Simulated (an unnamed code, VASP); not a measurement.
# One calculation of TiSb, two programs

The input INCAR:

```
ALGO = Normal
EDIFF = 1E-8
ENCUT = 520
ISIF = 2
ISMEAR = -1
LASPH = True
LCHARG = False
LEFG = True
LREAL = False
LWAVE = False
NBANDS = 25
NELM = 60
PREC = Accurate
SIGMA = 0.03
```

Contents of KPOINTS:

```
k-points
0
Gamma
  12 12 7
```

File POSCAR:

```
TiSb
1.0
    4.1304740752      0.0000000000      0.0000000000
   -2.0652370377      3.5770954788      0.0000000000
    0.0000000000      0.0000000000      6.3252144578
Ti Sb
2 2
Direct
    0.0000000000      0.0000000000      0.0000000000
    0.0000000000      0.0000000000      0.5000000000
    0.3333333333      0.6666666667      0.2500000000
    0.6666666667      0.3333333333      0.7500000000
```

Input for the unnamed code:

```yaml
crystal:
  lattice:
    - [4.1304740752, 0.0, 0.0]
    - [-2.0652370377, 3.5770954788, 0.0]
    - [0.0, 0.0, 6.3252144578]
  atoms:
    - { symbol: Ti, position: [0.0, 0.0, 0.0] }
    - { symbol: Ti, position: [0.0, 0.0, 0.5] }
    - { symbol: Sb, position: [0.3333333333, 0.6666666667, 0.25] }
    - { symbol: Sb, position: [0.6666666667, 0.3333333333, 0.75] }
kpoints:
  mp_grid: { grid: [12, 12, 7] }
scf:
  occupations: { method: fermi_dirac, width: 0.03 }
hamiltonian:
  xc: lda
  pseudopotentials: { kind: all_electron, datasets: crystal }
output:
  forces: true
  stress: true
  eigenvalues: true
  efg: { contact_densities: true }
```

Change from the starting cell: volume scaled by 1.02, crystal datasets.

Alike in both runs: task electric field gradients; functional LDA; k mesh 12 × 12 × 7; occupations fermi-dirac, width 0.03 eV; no spin polarisation.

```csv
,VASP,unnamed code
version,VASP 6.6.1,unnamed code
potentials or method,"VASP PAW LDA potentials, release 64 (Ti_sv, Sb), cutoff 520 eV","all-electron PAW with datasets made for the crystal, scalar-relativistic"
```

VASP gave:

```
pressure (GPa)                                                : -9.6
traceless stress, the component that is largest in VASP (GPa) : -0.47
size of Vzz on the site where it differs most (V/Å²)          : 50.4
```

Question: Which values does the unnamed code return?

Answer: Pressure (GPa): -9.8; traceless stress, the component that is largest in VASP (GPa): -0.50; size of Vzz on the site where it differs most (V/Å²): 54.6.

LDA's correlation is that of Perdew and Zunger in VASP and of Perdew and Wang (1992) in the unnamed code. The unnamed code ran all-electron here, and VASP with PAW potentials.

Spin-orbit coupling is off throughout.

Run times:

|  | unnamed code | VASP |
| --- | --- | --- |
| wall time | 32 s | not given |
| run on | 1 thread | 1 core |
| processor | AMD EPYC 7R32 (Zen 2) | AMD EPYC 9R45 (Zen 5) |
| launch command | `dft run input.yaml --threads 1 --pin off --max-ram 4096MiB --backend cpu --events-out ev --progress --plain --runs-dir out` | `mpirun -np 1 vasp_std > vasp.out` |

Each run was timed once on a shared host, so it is rough. A run may also have computed things that aren't shown. The unnamed code was a development build. These times show the scale of the cost.
